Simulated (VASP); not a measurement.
Here is a VASP 6.6.1 calculation.

Contents of INCAR:

```
ALGO = Normal
EDIFF = 1E-6
ENCUT = 500
GGA = PE
GGA_COMPAT = False
ISIF = 2
ISMEAR = 0
IVDW = 12
LASPH = True
LCHARG = False
LREAL = False
LWAVE = False
NBANDS = 14
NELM = 120
PREC = Accurate
SIGMA = 0.1
```

The input KPOINTS:

```
k-points
0
Gamma
  18 18 18
```

The input POSCAR:

```
Rh
1.0
    0.0000000000      1.8967778314      1.8967778314
    1.8967778314      0.0000000000      1.8967778314
    1.8967778314      1.8967778314      0.0000000000
Rh
1
Direct
    0.0000000000      0.0000000000      0.0000000000
```

Potentials or basis: VASP PAW PBE potentials, release 64 (Rh_pv).

Run with:

```console
$ cat potpaw_PBE.64/Rh_pv/POTCAR > POTCAR
$ mpirun -np 1 vasp_std > vasp.out
```

(1) What does it give for the pressure?

(2) What does it give for the band gap on the k mesh?

(3) Estimate the dispersion energy per atom.

Results:

(1) 0.0 GPa.

(2) zero (an odd number of electrons rules out a gap without spin polarisation).

(3) -0.652 eV.

Cost: the PBE+D3(BJ) single point behind this took 24 s of wall time on one MPI rank of Intel Xeon (Emerald Rapids). The host was shared with other jobs.
